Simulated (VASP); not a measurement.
**AlP: phonons with r2SCAN**

AlP:

```
Al P
1.0
     2.62481    2.62481    0.00000
    -2.62481    2.62481    0.00000
     0.00000    2.62481    2.62481
Al P
1 1
Direct
  0.00000 0.00000 0.00000
  0.75000 0.25000 0.50000
```

```yaml
Program: VASP 6.6.1
Task: phonons
Functional: r2SCAN
Potentials_or_basis: VASP PAW PBE potentials, release 64 (Al, P)
Cutoff: 550 eV
k_mesh: 8 × 8 × 8
Occupations: gaussian, width 0.01 eV
Spin: no spin polarisation
Dipole_correction: no
Further_INCAR_settings: ALGO = Normal; EDIFF = 1e-08; NBANDS = 11; IBRION = 6; POTIM = 0.015; NSW = 1
```

The highest phonon frequency at Γ, LO-TO splitting left out is 511 cm⁻¹.

Phonon frequencies in cm⁻¹ (negative: imaginary):
```csv
q point,frequencies
"(0.000, 0.000, 0.000)",-1 -1 -1 511 511 511
```

It took 8 min on 1 thread of Intel(R) Xeon(R) 6975P-C (Granite Rapids), with other jobs on the host, peak memory 0.21 GiB.

Caveat: the cell stands under pressure or tension, which shifts response properties.
